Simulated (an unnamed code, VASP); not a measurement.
## Two plane-wave programs on Si

```xyz
4
Lattice="3.8017 0.0000 0.0000 -1.9008 3.2924 0.0000 0.0000 0.0000 6.2887" Properties=species:S:1:pos:R:3 pbc="T T T"
Si    0.0000    2.1949    0.3964
Si    1.9008    1.0975    3.5408
Si    0.0000    2.1949    2.7479
Si    1.9008    1.0975    5.8923
```

Alike in both runs: functional LDA; k mesh 12 × 12 × 6; occupations gaussian, width 0.02 eV; no spin polarisation.

The unnamed code relaxed the structure, and its values are those at the end. VASP's run is a single point on that final structure, the one shown.

|  | VASP | unnamed code |
| --- | --- | --- |
| version | VASP 6.6.1 | unnamed code |
| potentials or method | VASP PAW LDA potentials, release 64 (Si) | scalar-relativistic, plane waves, PAW |
| plane-wave cutoff (eV) | 520 | 420 |
| valence electrons in the cell | 16 | 16 |

```tsv
	VASP	unnamed code	unnamed code less VASP
gap on the k mesh at the Fermi level (eV)	0.27	0.27	+0.004
least direct gap on the mesh (eV)	1.00	0.99	-0.007
pressure (GPa)	0.1	0.0	-0.06
```

The unnamed code warns that its potentials were made for another functional, while VASP's fit it. LDA's correlation is that of Perdew and Zunger in VASP and of Perdew and Wang (1992) in the unnamed code.

Cost of the runs:

- unnamed code: 17 s of wall time on 2 threads of an Arm Neoverse N1, started by `dft run input.yaml --threads 2 --pin off --max-ram 6144MiB --backend cpu --events-out ev --progress --plain --runs-dir out`.

Each time is that of a single run on a host shared with other jobs, which can slow it. The unnamed code's time covers its whole relaxation, of 4 steps. The unnamed code was a development build. These times show the scale of the cost.
